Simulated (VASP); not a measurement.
Write the native input for VASP 6.6.1 that does the following.

| Property | Result |
| --- | --- |
| Task | relaxation of cell and atoms |
| Functional | PBEsol |
| Potentials or basis | VASP PAW PBE potentials, release 64 (Ag) |
| Cutoff | 500 eV |
| k mesh | 6 × 6 × 6 |
| Occupations | fermi-dirac, width 0.05 eV |
| Spin | no spin polarisation |
| Dipole correction | no |
| Further INCAR settings | ALGO = Normal; EDIFF = 1e-07; IBRION = 2; EDIFFG = -0.01; NSW = 80; ISIF = 3 |

The structure of Ag lies in POSCAR:

```
Ag
1.0
    4.0900000000      0.0000000000      0.0000000000
    0.0000000000      4.0900000000      0.0000000000
    0.0000000000      0.0000000000      4.0900000000
Ag
4
Direct
    0.0000000000      0.0000000000      0.0000000000
    0.0000000000      0.5000000000      0.5000000000
    0.5000000000      0.0000000000      0.5000000000
    0.5000000000      0.5000000000      0.0000000000
```

One way to write it, as run:

INCAR

```
  PREC = Accurate
  ENCUT = 500
  EDIFF = 1E-7
  ISMEAR = -1
  SIGMA = 0.05
  LREAL = F
  LASPH = T
  NELM = 120
  ALGO = Normal
  ISIF = 3
  LWAVE = F
  LCHARG = F
  GGA = PS
  IBRION = 2
  NSW = 80
  EDIFFG = -0.01
  GGA_COMPAT = F
  NELMIN = 4
```

KPOINTS

```
Automatic mesh
0
Gamma
  6 6 6
```

Potentials or basis: VASP PAW PBE potentials, release 64 (Ag).

Command:

```bash
$ cat potpaw_PBE.64/Ag/POTCAR > POTCAR
$ mpirun -np 1 vasp_std > vasp.out
```

Results of the run:

```
Relaxed volume                        : 16.65 Å³/atom
Relaxed cell                          : a = 4.054 Å, b = 4.054 Å, c = 4.054 Å, α = 90.00°, β = 90.00°, γ = 90.00°
Space group after relaxing (to 0.1 Å) : Fm-3m (No. 225)
Energy gained by relaxing             : 4.3 meV/atom
Ionic steps                           : 3
Pressure after relaxing               : 0.0 GPa
Band gap on the k mesh                : zero (bands 22 and 23 overlap by 2.05 eV)
```

Caveat: the PAW data sets were made with another functional, which shifts forces and pressure a little.

It took 93 s on 1 thread of Intel Xeon 8481C, with other jobs on the host, peak memory 0.18 GiB.
